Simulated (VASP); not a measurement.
# VN (Fm-3m) in VASP: single point with PBE

Aim: the single point of VN with PBE.

Everything below comes from runs of VASP 6.6.1. Logs are shortened: lines on timing, memory, paths and dates and some standing lists are left out, and cuts for length are marked.

## 1. The cell of the first run

Symmetry: Fm-3m, No. 225, cubic system. The conventional cell has a = 4.128 Å, b = 4.128 Å, c = 4.128 Å, α = 90.00°, β = 90.00°, γ = 90.00°. V (site symmetry m-3m) has 6 N at 2.06 Å within 2.7 Å. N (site symmetry m-3m) has 6 V at 2.06 Å within 2.7 Å.

## 2. Single point, PBE, collinear spin

INCAR reads:

```
PREC     = Accurate       # precision mode
ENCUT    = 600            # plane-wave cutoff, eV
EDIFF    = 1E-6           # SCF threshold, eV
ISMEAR   = 0              # smearing method
SIGMA    = 0.15           # smearing width, eV
LREAL    = F              # projectors in reciprocal space
LASPH    = T              # aspherical terms in the spheres
NELM     = 200            # most SCF steps
ALGO     = Normal         # electronic algorithm
ISIF     = 2              # what is computed and relaxed
LWAVE    = F              # write WAVECAR
LCHARG   = F              # write CHGCAR
ISPIN    = 2              # spin polarisation
MAGMOM   = 0.11 0         # initial moments
LORBIT   = 11             # projections on sites
LMAXMIX  = 4              # l up to which the mixer works
GGA      = PE             # functional
NBANDS   = 20             # bands
GGA_COMPAT= F
```

KPOINTS reads:

```
regular mesh
0
Gamma
  20 20 20
```

POSCAR reads:

```
VN
1.0
    0.0000000000      2.0640000000      2.0640000000
    2.0640000000      0.0000000000      2.0640000000
    2.0640000000      2.0640000000      0.0000000000
V N
1 1
Direct
    0.0000000000      0.0000000000      0.0000000000
    0.5000000000      0.5000000000      0.5000000000
```

Potentials or basis: VASP PAW PBE potentials, release 64 (V_sv, N).

Run with:

```bash
cat potpaw_PBE.64/V_sv/POTCAR potpaw_PBE.64/N/POTCAR > POTCAR
mpirun -np 1 vasp_std > vasp.out
```

OUTCAR:

```text
PREC = Accurate
   ENCUT = 600
   EDIFF = 1E-6
   ISMEAR = 0
   LREAL = F
   LASPH = T
   NELM = 200
   ISIF = 2
   ISPIN = 2
   LORBIT = 11
   GGA = PE

 ion  position               nearest neighbor table
   1  0.000  0.000  0.000-   2 2.06   2 2.06   2 2.06   2 2.06   2 2.06   2 2.06
   2  0.500  0.500  0.500-   1 2.06   1 2.06   1 2.06   1 2.06   1 2.06   1 2.06

  LATTYP: Found a face centered cubic cell.
 ALAT       =     4.1280000000

  Lattice vectors:

 A1 = (   0.0000000000,   2.0640000000,   2.0640000000)
 A2 = (   2.0640000000,   0.0000000000,   2.0640000000)
 A3 = (   2.0640000000,   2.0640000000,   0.0000000000)

Analysis of symmetry for initial positions (statically):
=====================================================================
 Subroutine PRICEL returns:
 Original cell was already a primitive cell.

 Routine SETGRP: Setting up the symmetry group for a
 face centered cubic supercell.

 Subroutine GETGRP returns: Found 48 space group operations
 (whereof 48 operations were pure point group operations)
 out of a pool of 48 trial point group operations.

The static configuration has the point symmetry O_h .

Analysis of symmetry for dynamics (positions and initial velocities):
=====================================================================
 Subroutine PRICEL returns:
 Original cell was already a primitive cell.

 Routine SETGRP: Setting up the symmetry group for a
 face centered cubic supercell.

 Subroutine GETGRP returns: Found 48 space group operations
 (whereof 48 operations were pure point group operations)
 out of a pool of 48 trial point group operations.

The dynamic configuration has the point symmetry O_h .

Analysis of structural, dynamic, and magnetic symmetry:
=====================================================================
 Subroutine PRICEL returns:
 Original cell was already a primitive cell.

 Routine SETGRP: Setting up the symmetry group for a
 face centered cubic supercell.

 Subroutine GETGRP returns: Found 48 space group operations
 (whereof 48 operations were pure point group operations)
 out of a pool of 48 trial point group operations.

The overall configuration has the point symmetry O_h .

 Subroutine INISYM returns: Found 48 space group operations
 (whereof 48 operations are pure point group operations),
 and found     1 'primitive' translations

----------------------------------------------------------------------------------------

                                     Primitive cell

  volume of cell :      17.5857

  direct lattice vectors                    reciprocal lattice vectors
     0.000000000  2.064000000  2.064000000    -0.242248062  0.242248062  0.242248062
     2.064000000  0.000000000  2.064000000     0.242248062 -0.242248062  0.242248062
     2.064000000  2.064000000  0.000000000     0.242248062  0.242248062 -0.242248062

  length of vectors
     2.918936793  2.918936793  2.918936793     0.419585951  0.419585951  0.419585951

  position of ions in fractional coordinates (direct lattice)
     0.000000000  0.000000000  0.000000000
     0.500000000  0.500000000  0.500000000

  ion indices of the primitive-cell ions
   primitive index   ion index
                 1           1
                 2           2

----------------------------------------------------------------------------------------

 KPOINTS: regular mesh

Automatic generation of k-mesh.
 Grid dimensions read from file:
 generate k-points for:   20   20   20

 Generating k-lattice:

  Cartesian coordinates                     Fractional coordinates (reciprocal lattice)
    -0.012112403  0.012112403  0.012112403     0.050000000  0.000000000  0.000000000
     0.012112403 -0.012112403  0.012112403     0.000000000  0.050000000  0.000000000
     0.012112403  0.012112403 -0.012112403     0.000000000  0.000000000  0.050000000

  Length of vectors
     0.020979298  0.020979298  0.020979298

  Shift w.r.t. Gamma in fractional coordinates (k-lattice)
     0.000000000  0.000000000  0.000000000

 Subroutine IBZKPT returns following result:
 ===========================================

 Found    256 irreducible k-points:

 Following reciprocal coordinates:
            Coordinates               Weight
  0.000000  0.000000  0.000000      1.000000
  0.050000  0.000000  0.000000      8.000000
  0.100000  0.000000  0.000000      8.000000
  0.150000  0.000000  0.000000      8.000000
  0.200000  0.000000  0.000000      8.000000
  0.250000  0.000000  0.000000      8.000000
[... 16 lines left out ...]
 -0.400000  0.050000  0.000000     24.000000
 -0.350000  0.050000  0.000000     24.000000
 [... further k-points ...]
   k-points           NKPTS =    256   k-points in BZ     NKDIM =    256   number of bands    NBANDS=     20
   number of dos      NEDOS =    301   number of ions     NIONS =      2
   total plane-waves  NPLWV =  13824
   dimension x,y,z NGX =    24 NGY =   24 NGZ =   24
   dimension x,y,z NGXF=    48 NGYF=   48 NGZF=   48
   ions per type =               1   1
   NGX,Y,Z   is equivalent  to a cutoff of  13.67, 13.67, 13.67 a.u.
   NGXF,Y,Z  is equivalent  to a cutoff of  27.34, 27.34, 27.34 a.u.
 SYSTEM =  unknown system
   PREC   = accura    normal or accurate (medium, high low for compatibility)
   ISTART =      0    job   : 0-new  1-cont  2-samecut
   ICHARG =      2    charge: 1-file 2-atom 10-const
   ISPIN  =      2    spin polarized calculation?
   LNONCOLLINEAR =      F non collinear calculations
   LSORBIT =      F    spin-orbit coupling
   LASPH  =      T    aspherical Exc in radial PAW
   ENCUT  =  600.0 eV  44.10 Ry    6.64 a.u.   5.83  5.83  5.83*2*pi/ulx,y,z
   NELM   =    200;   NELMIN=  2; NELMDL= -5     # of ELM steps
   EDIFF  = 0.1E-05   stopping-criterion for ELM
   LREAL  =      F    real-space projection
   EDIFFG = 0.1E-04   stopping-criterion for IOM
   NSW    =      0    number of steps for IOM
   IBRION =     -1    ionic relax: 0-MD 1-quasi-New 2-CG
   NFREE  =      0    steps in history (QN), initial steepest desc. (CG)
   ISIF   =      2    stress and relaxation
   ISYM   =      2    0-nonsym 1-usesym 2-fastsym
   POTIM  = 0.5000    time-step for ionic-motion
   TEBEG  =    0.0;   TEEND  =   0.0 temperature during run
   PSTRESS=    0.0 pullay stress
   NELECT =      18.0000    total number of electrons
   NUPDOWN=      -1.0000    fix difference up-down
   EMIN   =  10.00;   EMAX   =-10.00  energy-range for DOS
   EFERMI =   0.00;   METHOD = LEGACY
   ISMEAR =     0;   SIGMA  =   0.15  broadening in eV -4-tet -1-fermi 0-gaus
   EFERMI_NEDOS =   21; number of points for ismear=-14 and -15
   IALGO  =     38    algorithm
   IMIX   =      4    mixing-type and parameters
     AMIX     =   0.40;   BMIX     =  1.00
     AMIX_MAG =   1.60;   BMIX_MAG =  1.00
  volume/ion in A,a.u.               =       8.79        59.34
  Fermi-wavevector in a.u.,A,eV,Ry     =   1.649856  3.117775 37.035385  2.722024
  Thomas-Fermi vector in A             =   2.738904
   LORBIT       =     11    0 simple, 1 ext, 2 COOP (PROOUT), +10 PAW based schemes
   GGA     = PE    functional components
   LHFCALC =     F    Hartree Fock is set to
   AEXX    =    0.0000 exact exchange contribution
   IVDW    =     0    specifies the selected vdW correction
   LEPSILON=     F    determine dielectric tensor
   LRPA    =     F    only Hartree local field effects (RPA)
 spin polarized calculation
 Gauss-broadening in eV      SIGMA  =   0.15
  energy-cutoff  :      600.00
  volume of cell :       17.59
 maximum number of plane-waves:       604
   NGX = 11   NGY = 11   NGZ = 11

 number of electron      18.0000004 magnetization      -0.0003300

 number of electron      18.0000004 magnetization       0.0000118

 Free energy of the ion-electron system (eV)
  ---------------------------------------------------
  ext. energy  EPLUGINS =         0.00000000
  ---------------------------------------------------
  free energy    TOTEN  =       -19.31174110 eV

  energy without entropy =      -19.29242496  energy(sigma->0) =      -19.30208303

 E-fermi :  11.8839     XC(G=0): -13.5775

 val. band max:       11.8795409022   @ k =  -0.3000   0.0500   0.0000
 cond. band min:      11.8875692862   @ k =   0.2000   0.1000   0.0000
 fundamental gap:      0.0080283839
 Fermi energy:        11.8838574989

 spin component 1

 k-point     1 :       0.0000    0.0000    0.0000
  band No.  band energies     occupation
      1     -53.5406      1.00000
      2     -27.1771      1.00000
      3     -27.1771      1.00000
      4     -27.1771      1.00000
      5      -6.0398      1.00000
      6       9.6726      1.00000
[... 12 lines left out ...]
     19      39.3685      0.00000
     20      39.3685      0.00000

 k-point     2 :       0.0500    0.0000    0.0000
  band No.  band energies     occupation
      1     -53.5389      1.00000
      2     -27.1894      1.00000
      3     -27.1783      1.00000
      4     -27.1783      1.00000
      5      -5.9890      1.00000
      6       9.2539      1.00000
[... 12 lines left out ...]
     19      38.2373      0.00000
     20      38.2373      0.00000
[... 465 lines left out ...]
      3     -27.2316      1.00000
      4     -27.2183      1.00000
      5      -3.6057      1.00000
      6       3.4683      1.00000
[... 12 lines left out ...]
     19      36.8007      0.00000
     20      38.5462      0.00000

 k-point    24 :      -0.3500    0.0500    0.0000
  band No.  band energies     occupation
      1     -53.4800      1.00000
      2     -27.5791      1.00000
      3     -27.2287      1.00000
      4     -27.2119      1.00000
      5      -3.9340      1.00000
      6       3.9979      1.00000
[... 12 lines left out ...]
     19      35.9484      0.00000
     20      37.9064      0.00000

 [... further k-points ...]

 spin component 2

 k-point     1 :       0.0000    0.0000    0.0000
  band No.  band energies     occupation
      1     -53.5406      1.00000
      2     -27.1771      1.00000
      3     -27.1771      1.00000
      4     -27.1771      1.00000
      5      -6.0398      1.00000
      6       9.6726      1.00000
[... 12 lines left out ...]
     19      39.3685      0.00000
     20      39.3685      0.00000

 k-point     2 :       0.0500    0.0000    0.0000
  band No.  band energies     occupation
      1     -53.5389      1.00000
      2     -27.1894      1.00000
      3     -27.1783      1.00000
      4     -27.1783      1.00000
      5      -5.9890      1.00000
      6       9.2539      1.00000
[... 12 lines left out ...]
     19      38.2373      0.00000
     20      38.2373      0.00000
[... 465 lines left out ...]
      3     -27.2316      1.00000
      4     -27.2182      1.00000
      5      -3.6057      1.00000
      6       3.4683      1.00000
[... 12 lines left out ...]
     19      36.8007      0.00000
     20      38.5462      0.00000

 k-point    24 :      -0.3500    0.0500    0.0000
  band No.  band energies     occupation
      1     -53.4800      1.00000
      2     -27.5791      1.00000
      3     -27.2287      1.00000
      4     -27.2119      1.00000
      5      -3.9340      1.00000
      6       3.9979      1.00000
[... 12 lines left out ...]
     19      35.9483      0.00000
     20      37.9064      0.00000

 [... further k-points ...]

------------------------ aborting loop because EDIFF is reached ----------------------------------------

  FORCE on cell =-STRESS in cart. coord.  units (eV):
  Direction    XX          YY          ZZ          XY          YZ          ZX
  --------------------------------------------------------------------------------------
  -------------------------------------------------------------------------------------
  Total       -0.2111866     -0.2111866     -0.2111866      0.0000000      0.0000000      0.0000000
  in kB      -19.2405709    -19.2405709    -19.2405709      0.0000000      0.0000000      0.0000000
  external PRESSURE =     -19.2405709 kB  Pullay stress =       0.0000000 kB

 VOLUME and BASIS-vectors are now :
 -----------------------------------------------------------------------------
  energy-cutoff  :      600.00
  volume of cell :       17.59
      direct lattice vectors                 reciprocal lattice vectors
     0.000000000  2.064000000  2.064000000    -0.242248062  0.242248062  0.242248062
     2.064000000  0.000000000  2.064000000     0.242248062 -0.242248062  0.242248062
     2.064000000  2.064000000  0.000000000     0.242248062  0.242248062 -0.242248062

 POSITION                                       TOTAL-FORCE (eV/Angst)
 -----------------------------------------------------------------------------------
      0.00000      0.00000      0.00000         0.000000      0.000000      0.000000
      2.06400      2.06400      2.06400        -0.000000     -0.000000     -0.000000
 -----------------------------------------------------------------------------------
    total drift:                                0.000000     -0.000000     -0.000000

  FREE ENERGIE OF THE ION-ELECTRON SYSTEM (eV)
  ---------------------------------------------------
  free  energy   TOTEN  =       -19.3117411027 eV

  energy  without entropy=      -19.2924249641  energy(sigma->0) =      -19.30208303

 total charge

# of ion       s       p       d       tot
------------------------------------------
    1        2.237   6.275   3.142  11.655
    2        1.243   2.503   0.000   3.745
--------------------------------------------------
tot          3.480   8.778   3.142  15.400

 magnetization (x)

# of ion       s       p       d       tot
------------------------------------------
    1        0.000   0.000   0.000   0.000
    2       -0.000   0.000   0.000   0.000
--------------------------------------------------
tot         -0.000   0.000   0.000   0.000
```

It took 4.9 min on 1 thread of Oxide Virtual Turin-like, shared host; peak memory 0.25 GiB.

What came out:

* Free energy: -19.3117 eV
* Pressure: -1.9 GPa
* Band gap on the k mesh: zero (filled and empty bands overlap)
* Net moment: 0.00 μB per cell
* Valence electrons inside the program's atomic spheres: V 11.65; N 3.75

With open d or f shells a metallic result of PBE can be an artefact of self-interaction; +U or a hybrid may open a gap.
